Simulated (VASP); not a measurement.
Set up this calculation in VASP 6.6.1, as the native input.

```yaml
Task: single point
Functional: HSE06
Potentials_or_basis: VASP PAW PBE potentials, release 64 (Mg, Se)
Cutoff: 520 eV
k_mesh: 4 × 4 × 4
Occupations: gaussian, width 0.01 eV
Spin: non-collinear spin, zero start, spin-orbit coupling
Starting_moments: "[[0.0, 0.0, 0.0], [0.0, 0.0, 0.0]] μB"
Dipole_correction: no
Grid_for_exact_exchange_PRECFOCK: Normal
Further_INCAR_settings: ALGO = Normal; EDIFF = 1e-06; NBANDS = 20
Share_of_exact_exchange: 0.25
Screening_parameter: 0.2079 1/Å
```

Crystal: MgSe.

```xyz
2
Lattice="0.0000 2.7363 2.7363 2.7363 0.0000 2.7363 2.7363 2.7363 0.0000" Properties=species:S:1:pos:R:3 pbc="T T T"
Mg    0.0000    0.0000    0.0000
Se    2.7363    2.7363    2.7363
```

One way to write it, as run:

POSCAR

```
MgSe
1.0
    0.0000000000      2.7362727707      2.7362727707
    2.7362727707      0.0000000000      2.7362727707
    2.7362727707      2.7362727707      0.0000000000
Mg Se
1 1
Direct
    0.0000000000      0.0000000000      0.0000000000
    0.5000000000      0.5000000000      0.5000000000
```

INCAR.step1

```
PREC = Accurate ; ENCUT = 520
EDIFF = 1E-5 ; ISMEAR = 0
SIGMA = 0.01 ; LREAL = False
LASPH = True ; NELM = 200
ALGO = Normal ; ISIF = 2
LWAVE = True ; LCHARG = False
MAGMOM = 0 0 0 0 0 0 ; LORBIT = 11
LSORBIT = True ; GGA_COMPAT = False
LORBMOM = True ; NBANDS = 20
GGA = PE
```

INCAR.step2

```
PREC = Accurate ; ENCUT = 520
EDIFF = 1E-6 ; ISMEAR = 0
SIGMA = 0.01 ; LREAL = False
LASPH = True ; NELM = 200
ALGO = Normal ; ISIF = 2
LWAVE = False ; LCHARG = False
MAGMOM = 0 0 0 0 0 0 ; LORBIT = 11
LSORBIT = True ; GGA_COMPAT = False
LORBMOM = True ; GGA = PE
LHFCALC = True ; HFSCREEN = 0.2079
PRECFOCK = Normal ; NBANDS = 20
ISTART = 1
```

KPOINTS

```
Automatic mesh
0
Gamma
  4 4 4
```

Potentials or basis: VASP PAW PBE potentials, release 64 (Mg, Se).

Launch:

```bash
$ cat potpaw_PBE.64/Mg/POTCAR potpaw_PBE.64/Se/POTCAR > POTCAR
$ cp INCAR.step1 INCAR
$ mpirun -np 1 vasp_ncl > vasp.out
$ cp INCAR.step2 INCAR
$ mpirun -np 1 vasp_ncl > vasp.out
```

It gave:

| Quantity | Value |
| --- | --- |
| Pressure | -0.2 GPa |
| Net moment | 0.00 μB per cell |
| Valence electrons inside the program's atomic spheres | Mg 0.28; Se 4.02 |

Caveat: the k points lie up to 0.50 Å⁻¹ apart; the PAW data sets were made with another functional, which shifts forces and pressure a little.

Wall time 14 min on 1 thread of Oxide Virtual Turin-like Processor, with other jobs on the host, peak memory 0.35 GiB.
